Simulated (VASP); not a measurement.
BN: elastic constants with PBE

The system is BN.

```
B N
1.0
     0.00000    1.81237    1.81237
     1.81237    0.00000    1.81237
     1.81237    1.81237    0.00000
B N
1 1
Direct
  0.00000 0.00000 0.00000
  0.25000 0.25000 0.25000
```

- Program: VASP 6.6.1
- Task: elastic constants
- Functional: PBE
- Potentials or basis: VASP PAW PBE potentials, release 64 (B, N)
- Cutoff: 600 eV
- k mesh: 11 × 11 × 11
- Occupations: gaussian, width 0.1 eV
- Spin: no spin polarisation
- Dipole correction: no
- Ions in elastic constants: relaxed
- Further INCAR settings: ALGO = Normal; EDIFF = 1e-08; NBANDS = 11; IBRION = 6; POTIM = 0.015; NSW = 1; ISIF = 3

The elastic constants C11, C12, C44 are 780, 170, 444 GPa, the voigt bulk modulus is 373 GPa and the highest phonon frequency at Γ, LO-TO splitting left out is 1029 cm⁻¹.

Phonon frequencies in cm⁻¹ (negative: imaginary):
| q point | frequencies |
| --- | --- |
| (0.000, 0.000, 0.000) | 0 0 0 1029 1029 1029 |

Elastic tensor in Voigt notation (GPa, in the Cartesian axes of the cell as first typed):
```
780 170 170   0   0   0
170 780 170   0   0   0
170 170 780   0   0   0
  0   0   0 444   0   0
  0   0   0   0 444   0
  0   0   0   0   0 444
```

Clamped-ion elastic tensor (GPa):
```
780 170 170   0   0   0
170 780 170   0   0   0
170 170 780   0   0   0
  0   0   0 445   0   0
  0   0   0   0 445   0
  0   0   0   0   0 445
```

It took 5 min on 1 thread of Intel Xeon 8481C, with other jobs on the host, peak memory 0.22 GiB.
